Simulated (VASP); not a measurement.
Runs of VASP 6.6.1 on Ni. The structure is that of space group P6_3/mmc (No. 194), or close to it. The cells are those of the table. This isn't the form of Ni at room conditions, which is fcc.

| task | spin | cell | k mesh | cutoff (eV) | smearing | second try | gap on the mesh (eV) | pressure (GPa) | moment (μB) |
| --- | --- | --- | --- | --- | --- | --- | --- | --- | --- |
| single point | collinear, ferromagnetic start | a = 2.418, b = 2.418, c = 7.929 Å, angles 90.0, 90.0, 120.0°, 4 atoms | 20 × 20 × 6 | 520 | fermi-dirac 0.05 eV | - | none | 0.0 | (a) |
| single point | collinear, ferromagnetic start | a = 2.418, b = 2.418, c = 7.929 Å, angles 90.0, 90.0, 120.0°, 4 atoms | 17 × 17 × 5 | 520 | fermi-dirac 0.05 eV | - | none | 0.0 | 2.29 |
| relaxation of cell and atoms | off | relaxed from a = 2.492, b = 2.492, c = 8.138 Å, angles 90.0, 90.0, 120.0°, 4 atoms | 14 × 14 × 4 | 540 | fermi-dirac 0.1 eV | crashed | - | 0.0 | - |
| single point | collinear, ferromagnetic start | a = 2.386, b = 2.386, c = 7.821 Å, angles 90.0, 90.0, 120.0°, 4 atoms | 17 × 17 × 5 | 520 | fermi-dirac 0.05 eV | - | none | 11.3 | (b) |
| single point | collinear, ferromagnetic start | a = 2.450, b = 2.450, c = 8.033 Å, angles 90.0, 90.0, 120.0°, 4 atoms | 17 × 17 × 5 | 520 | fermi-dirac 0.05 eV | - | none | (c) | 2.35 |
| single point | collinear, ferromagnetic start | a = 2.481, b = 2.481, c = 8.135 Å, angles 90.0, 90.0, 120.0°, 4 atoms | 17 × 17 × 5 | 520 | fermi-dirac 0.05 eV | - | none | -15.9 | 2.40 |

Alike in all rows: level LDA; potentials or basis VASP PAW LDA potentials, release 64 (Ni).

Q: Fill in the values left out.

A: (a) 2.32; (b) 2.22; (c) -8.9.

Caveats: the cell stands under tension (at least some runs); the highest band is partly filled, so the run has too few bands (at least some runs); the cell stands under pressure (at least some runs).

A gap of «none» marks levels without a gap at the run's occupations.

Wall times with 4 atoms in the input: LDA cell relaxation, 58 s on 4 MPI ranks; LDA single point (5 runs), 1.8 to 7 min each on one MPI rank. They ran on various AMD EPYC and Intel Xeon processors. Launch command of the longest: `mpirun -np 1 vasp_std > vasp.out`. Each time covers all that its run computed. The hosts were shared with other jobs, which can slow a run.
